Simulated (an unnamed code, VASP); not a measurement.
## Pb2O: VASP beside the unnamed code

```
Pb O
1.0
     5.38000    0.00000    0.00000
     0.00000    5.38000    0.00000
     0.00000    0.00000    5.38000
Pb O
4 2
Cartesian
  1.3450 1.3450 1.3450
  4.0350 4.0350 1.3450
  1.3450 4.0350 4.0350
  4.0350 1.3450 4.0350
  0.0000 0.0000 0.0000
  2.6900 2.6900 2.6900
```

Alike in both runs: task relaxation of cell and atoms; functional r2SCAN; k mesh 6 × 6 × 6; occupations fermi-dirac, width 0.1 eV; no spin polarisation.

```csv
,VASP,unnamed code
version,VASP 6.6.1,unnamed code
potentials or method,"VASP PAW PBE potentials, release 64 (Pb_d, O)",PAW plane waves
plane-wave cutoff (eV),600,500
valence electrons in the cell,68,68
```

The unnamed code gave:

| Quantity | Value |
| --- | --- |
| gap on the k mesh at the Fermi level, each at its own relaxed structure (eV) | none |
| relaxed volume (Å³/atom) | 26.43 |
| relaxed length of the cell vector where the two differ most in proportion (Å) | 5.413 |

Q: Estimate VASP's values.

A: gap on the k mesh at the Fermi level, each at its own relaxed structure (eV): none; relaxed volume (Å³/atom): 26.50; relaxed length of the cell vector where the two differ most in proportion (Å): 5.417.

VASP's potentials were made for PBE, not for r2SCAN. A gap of «none» marks a metal or a gap that the smearing closes.

Spin-orbit coupling is off throughout.

How long it took:

- unnamed code: 13 s of wall time on 2 threads of an AMD EPYC 9R45 (Zen 5), started by `dft run input.yaml --threads 2 --pin off --max-ram 5632MiB --backend cpu --events-out ev --progress --plain --runs-dir out`.

Each run was timed once on a host shared with other jobs, which can slow it. The unnamed code's time covers its whole relaxation, of 4 steps. The unnamed code was a development build.
